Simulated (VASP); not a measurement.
# Ba in VASP: single point with PBE

Aim: the single point of Ba with PBE.

Program: VASP 6.6.1. These are calculated values, not measurements. Logs are shortened: lines on timing, memory, paths and dates and some standing lists are left out, and cuts for length are marked.

## Step 1: The cell of the first run

The cell holds a sublattice, 1 atom: a = 4.079 Å, b = 4.079 Å, c = 4.079 Å, α = 90.00°, β = 90.00°, γ = 90.00°.

## Step 2: Single point, PBE

The input, INCAR:

```
  ALGO = Normal
  EDIFF = 1E-6
  ENCUT = 400
  GGA = PE
  GGA_COMPAT = F
  ISIF = 2
  ISMEAR = 0
  LASPH = T
  LCHARG = F
  LREAL = F
  LWAVE = F
  NBANDS = 11
  NELM = 120
  PREC = Accurate
  SIGMA = 0.1
```

The input, KPOINTS:

```
k-points
0
Gamma
  8 8 8
```

The input, POSCAR:

```
Ba
1.0
    4.0785133400      0.0000000000      0.0000000000
    0.0000000000      4.0785133400      0.0000000000
    0.0000000000      0.0000000000      4.0785133400
Ba
1
Direct
    0.0000000000      0.0000000000      0.0000000000
```

Potentials or basis: VASP PAW PBE potentials, release 64 (Ba_sv).

On the command line:

```
$ cat potpaw_PBE.64/Ba_sv/POTCAR > POTCAR
$ mpirun -np 1 vasp_std > vasp.out
```

OUTCAR:

```text
EDIFF = 1E-6
   ENCUT = 400
   GGA = PE
   ISIF = 2
   ISMEAR = 0
   LASPH = T
   LREAL = F
   NELM = 120
   PREC = Accurate

 ion  position               nearest neighbor table
   1  0.000  0.000  0.000-

  LATTYP: Found a simple cubic cell.
 ALAT       =     4.0785133400

  Lattice vectors:

 A1 = (   4.0785133400,   0.0000000000,   0.0000000000)
 A2 = (   0.0000000000,   4.0785133400,   0.0000000000)
 A3 = (   0.0000000000,   0.0000000000,   4.0785133400)

Analysis of symmetry for initial positions (statically):
=====================================================================
 Subroutine PRICEL returns:
 Original cell was already a primitive cell.

 Routine SETGRP: Setting up the symmetry group for a
 simple cubic supercell.

 Subroutine GETGRP returns: Found 48 space group operations
 (whereof 48 operations were pure point group operations)
 out of a pool of 48 trial point group operations.

The static configuration has the point symmetry O_h .

Analysis of symmetry for dynamics (positions and initial velocities):
=====================================================================
 Subroutine PRICEL returns:
 Original cell was already a primitive cell.

 Routine SETGRP: Setting up the symmetry group for a
 simple cubic supercell.

 Subroutine GETGRP returns: Found 48 space group operations
 (whereof 48 operations were pure point group operations)
 out of a pool of 48 trial point group operations.

The dynamic configuration has the point symmetry O_h .

 Subroutine INISYM returns: Found 48 space group operations
 (whereof 48 operations are pure point group operations),
 and found     1 'primitive' translations

----------------------------------------------------------------------------------------

                                     Primitive cell

  volume of cell :      67.8431

  direct lattice vectors                    reciprocal lattice vectors
     4.078513340  0.000000000  0.000000000     0.245187380  0.000000000  0.000000000
     0.000000000  4.078513340  0.000000000     0.000000000  0.245187380  0.000000000
     0.000000000  0.000000000  4.078513340     0.000000000  0.000000000  0.245187380

  length of vectors
     4.078513340  4.078513340  4.078513340     0.245187380  0.245187380  0.245187380

  position of ions in fractional coordinates (direct lattice)
     0.000000000  0.000000000  0.000000000

  ion indices of the primitive-cell ions
   primitive index   ion index
                 1           1

----------------------------------------------------------------------------------------

 KPOINTS: k-points

Automatic generation of k-mesh.
 Grid dimensions read from file:
 generate k-points for:    8    8    8

 Generating k-lattice:

  Cartesian coordinates                     Fractional coordinates (reciprocal lattice)
     0.030648422  0.000000000  0.000000000     0.125000000  0.000000000  0.000000000
     0.000000000  0.030648422  0.000000000     0.000000000  0.125000000  0.000000000
     0.000000000  0.000000000  0.030648422     0.000000000  0.000000000  0.125000000

  Length of vectors
     0.030648422  0.030648422  0.030648422

  Shift w.r.t. Gamma in fractional coordinates (k-lattice)
     0.000000000  0.000000000  0.000000000

 Subroutine IBZKPT returns following result:
 ===========================================

 Found     35 irreducible k-points:

 Following reciprocal coordinates:
            Coordinates               Weight
  0.000000  0.000000  0.000000      1.000000
  0.125000  0.000000  0.000000      6.000000
  0.250000  0.000000  0.000000      6.000000
  0.375000  0.000000  0.000000      6.000000
  0.500000  0.000000  0.000000      3.000000
  0.125000  0.125000  0.000000     12.000000
[... 16 lines left out ...]
  0.375000  0.375000  0.125000     24.000000
  0.500000  0.375000  0.125000     24.000000
 [... further k-points ...]
   k-points           NKPTS =     35   k-points in BZ     NKDIM =     35   number of bands    NBANDS=     11
   number of dos      NEDOS =    301   number of ions     NIONS =      1
   total plane-waves  NPLWV =  21952
   dimension x,y,z NGX =    28 NGY =   28 NGZ =   28
   dimension x,y,z NGXF=    56 NGYF=   56 NGZF=   56
   ions per type =               1
   NGX,Y,Z   is equivalent  to a cutoff of  11.41, 11.41, 11.41 a.u.
   NGXF,Y,Z  is equivalent  to a cutoff of  22.83, 22.83, 22.83 a.u.
 SYSTEM =  unknown system
   PREC   = accura    normal or accurate (medium, high low for compatibility)
   ISTART =      0    job   : 0-new  1-cont  2-samecut
   ICHARG =      2    charge: 1-file 2-atom 10-const
   ISPIN  =      1    spin polarized calculation?
   LNONCOLLINEAR =      F non collinear calculations
   LSORBIT =      F    spin-orbit coupling
   LASPH  =      T    aspherical Exc in radial PAW
   ENCUT  =  400.0 eV  29.40 Ry    5.42 a.u.   6.65  6.65  6.65*2*pi/ulx,y,z
   NELM   =    120;   NELMIN=  2; NELMDL= -5     # of ELM steps
   EDIFF  = 0.1E-05   stopping-criterion for ELM
   LREAL  =      F    real-space projection
   EDIFFG = 0.1E-04   stopping-criterion for IOM
   NSW    =      0    number of steps for IOM
   IBRION =     -1    ionic relax: 0-MD 1-quasi-New 2-CG
   NFREE  =      0    steps in history (QN), initial steepest desc. (CG)
   ISIF   =      2    stress and relaxation
   ISYM   =      2    0-nonsym 1-usesym 2-fastsym
   POTIM  = 0.5000    time-step for ionic-motion
   TEBEG  =    0.0;   TEEND  =   0.0 temperature during run
   PSTRESS=    0.0 pullay stress
   NELECT =      10.0000    total number of electrons
   NUPDOWN=      -1.0000    fix difference up-down
   EMIN   =  10.00;   EMAX   =-10.00  energy-range for DOS
   EFERMI =   0.00;   METHOD = LEGACY
   ISMEAR =     0;   SIGMA  =   0.10  broadening in eV -4-tet -1-fermi 0-gaus
   EFERMI_NEDOS =   21; number of points for ismear=-14 and -15
   IALGO  =     38    algorithm
   IMIX   =      4    mixing-type and parameters
     AMIX     =   0.40;   BMIX     =  1.00
     AMIX_MAG =   1.60;   BMIX_MAG =  1.00
  volume/ion in A,a.u.               =      67.84       457.83
  Fermi-wavevector in a.u.,A,eV,Ry     =   0.864781  1.634200 10.175071  0.747847
  Thomas-Fermi vector in A             =   1.982928
   LORBIT       =      0    0 simple, 1 ext, 2 COOP (PROOUT), +10 PAW based schemes
   GGA     = PE    functional components
   LHFCALC =     F    Hartree Fock is set to
   AEXX    =    0.0000 exact exchange contribution
   IVDW    =     0    specifies the selected vdW correction
   LEPSILON=     F    determine dielectric tensor
   LRPA    =     F    only Hartree local field effects (RPA)
 non-spin polarized calculation
 Gauss-broadening in eV      SIGMA  =   0.10
  energy-cutoff  :      400.00
  volume of cell :       67.84
 maximum number of plane-waves:      1245
 NGX is ok and might be reduce to    28
   NGX = 13   NGY = 13   NGZ = 13

 number of electron      10.0000004 magnetization

 Free energy of the ion-electron system (eV)
  ---------------------------------------------------
  ext. energy  EPLUGINS =         0.00000000
  ---------------------------------------------------
  free energy    TOTEN  =        -1.58944382 eV

  energy without entropy =       -1.58552931  energy(sigma->0) =       -1.58748656

 E-fermi :   1.3098     XC(G=0):  -7.1595

 val. band max:        1.2365447915   @ k =   0.3750   0.3750   0.3750
 cond. band min:       1.3236086895   @ k =   0.5000   0.2500   0.0000
 fundamental gap:      0.0870638980
 Fermi energy:         1.3097793583

 k-point     1 :       0.0000    0.0000    0.0000
  band No.  band energies     occupation
      1     -27.9384      2.00000
      2     -12.8468      2.00000
      3     -12.8468      2.00000
      4     -12.8468      2.00000
      5      -1.2099      2.00000
      6       1.4342      0.07849
      7       1.4342      0.07849
      8       5.7571      0.00000
      9       5.7571      0.00000
     10       5.7571      0.00000
     11       8.4026      0.00000

 k-point     2 :       0.1250    0.0000    0.0000
  band No.  band energies     occupation
      1     -27.9326      2.00000
      2     -12.9307      2.00000
      3     -12.8397      2.00000
      4     -12.8397      2.00000
      5      -1.0028      2.00000
      6       1.4996      0.00728
      7       1.6296      0.00001
      8       5.2869      0.00000
      9       5.2869      0.00000
     10       5.7882      0.00000
     11       7.5744      0.00000

 k-point     3 :       0.2500    0.0000    0.0000
  band No.  band energies     occupation
      1     -27.9184      2.00000
      2     -13.1249      2.00000
      3     -12.8224      2.00000
      4     -12.8224      2.00000
      5      -0.4746      2.00000
      6       1.6698      0.00000
      7       2.0517      0.00000
      8       4.5257      0.00000
      9       4.5257      0.00000
     10       5.8655      0.00000
     11       6.6401      0.00000

 k-point     4 :       0.3750    0.0000    0.0000
  band No.  band energies     occupation
      1     -27.9041      2.00000
      2     -13.3091      2.00000
      3     -12.8050      2.00000
      4     -12.8050      2.00000
      5       0.1761      2.00000
      6       1.8620      0.00000
      7       2.1474      0.00000
      8       3.9773      0.00000
      9       3.9773      0.00000
     10       5.9462      0.00000
     11       6.7488      0.00000

 k-point     5 :       0.5000    0.0000    0.0000
  band No.  band energies     occupation
      1     -27.8982      2.00000
      2     -13.3827      2.00000
      3     -12.7977      2.00000
      4     -12.7977      2.00000
      5       0.5662      2.00000
      6       1.9442      0.00000
      7       1.9499      0.00000
      8       3.7835      0.00000
      9       3.7835      0.00000
     10       5.9808      0.00000
     11       7.4325      0.00000
[... 211 lines left out ...]
 k-point    21 :       0.3750    0.2500    0.1250
  band No.  band energies     occupation
      1     -27.8789      2.00000
      2     -13.2637      2.00000
      3     -13.0624      2.00000
      4     -12.8596      2.00000
      5       0.8618      2.00000
      6       1.8931      0.00000
      7       2.8297      0.00000
      8       3.2584      0.00000
      9       4.4099      0.00000
     10       4.5298      0.00000
     11       7.5625      0.00000

 k-point    22 :       0.5000    0.2500    0.1250
  band No.  band energies     occupation
      1     -27.8730      2.00000
      2     -13.3351      2.00000
      3     -13.0533      2.00000
      4     -12.8519      2.00000
      5       1.1732      1.94652
      6       1.6330      0.00000
      7       2.9360      0.00000
      8       2.9756      0.00000
      9       4.5147      0.00000
     10       5.0055      0.00000
     11       7.4701      0.00000

 k-point    23 :       0.3750    0.3750    0.1250
  band No.  band energies     occupation
      1     -27.8650      2.00000
      2     -13.2421      2.00000
      3     -13.2345      2.00000
      4     -12.8416      2.00000
      5       0.8485      2.00000
      6       1.9611      0.00000
      7       3.1631      0.00000
      8       3.2995      0.00000
      9       4.6644      0.00000
     10       4.6766      0.00000
     11       7.5497      0.00000

 k-point    24 :       0.5000    0.3750    0.1250
  band No.  band energies     occupation
      1     -27.8592      2.00000
      2     -13.3088      2.00000
      3     -13.2278      2.00000
      4     -12.8342      2.00000
      5       0.7656      2.00000
      6       2.1052      0.00000
      7       3.0479      0.00000
      8       3.2925      0.00000
      9       4.7381      0.00000
     10       5.3216      0.00000
     11       7.2971      0.00000

 [... further k-points ...]

------------------------ aborting loop because EDIFF is reached ----------------------------------------

  FORCE on cell =-STRESS in cart. coord.  units (eV):
  Direction    XX          YY          ZZ          XY          YZ          ZX
  --------------------------------------------------------------------------------------
  -------------------------------------------------------------------------------------
  Total       -0.2364147     -0.2364147     -0.2364147      0.0000000     -0.0000000      0.0000000
  in kB       -5.5831514     -5.5831514     -5.5831514      0.0000000     -0.0000000      0.0000000
  external PRESSURE =      -5.5831514 kB  Pullay stress =       0.0000000 kB

 VOLUME and BASIS-vectors are now :
 -----------------------------------------------------------------------------
  energy-cutoff  :      400.00
  volume of cell :       67.84
      direct lattice vectors                 reciprocal lattice vectors
     4.078513340  0.000000000  0.000000000     0.245187380  0.000000000  0.000000000
     0.000000000  4.078513340  0.000000000     0.000000000  0.245187380  0.000000000
     0.000000000  0.000000000  4.078513340     0.000000000  0.000000000  0.245187380

 POSITION                                       TOTAL-FORCE (eV/Angst)
 -----------------------------------------------------------------------------------
      0.00000      0.00000      0.00000         0.000000      0.000000      0.000000
 -----------------------------------------------------------------------------------
    total drift:                               -0.000000     -0.000000     -0.000000

  FREE ENERGIE OF THE ION-ELECTRON SYSTEM (eV)
  ---------------------------------------------------
  free  energy   TOTEN  =        -1.5894438171 eV

  energy  without entropy=       -1.5855293092  energy(sigma->0) =       -1.58748656
```

Run time: 19 s. Hardware: 1 thread of Intel Xeon 8259CL, shared host; peak memory 0.16 GiB.

Results:

| Quantity | Value |
| --- | --- |
| Free energy | -1.5894 eV |
| Pressure | -0.6 GPa |
| Band gap on the k mesh | zero (bands 5 and 6 overlap by 0.05 eV) |

Caveat: spin-orbit coupling is left out, which moves the levels of the heavy elements.
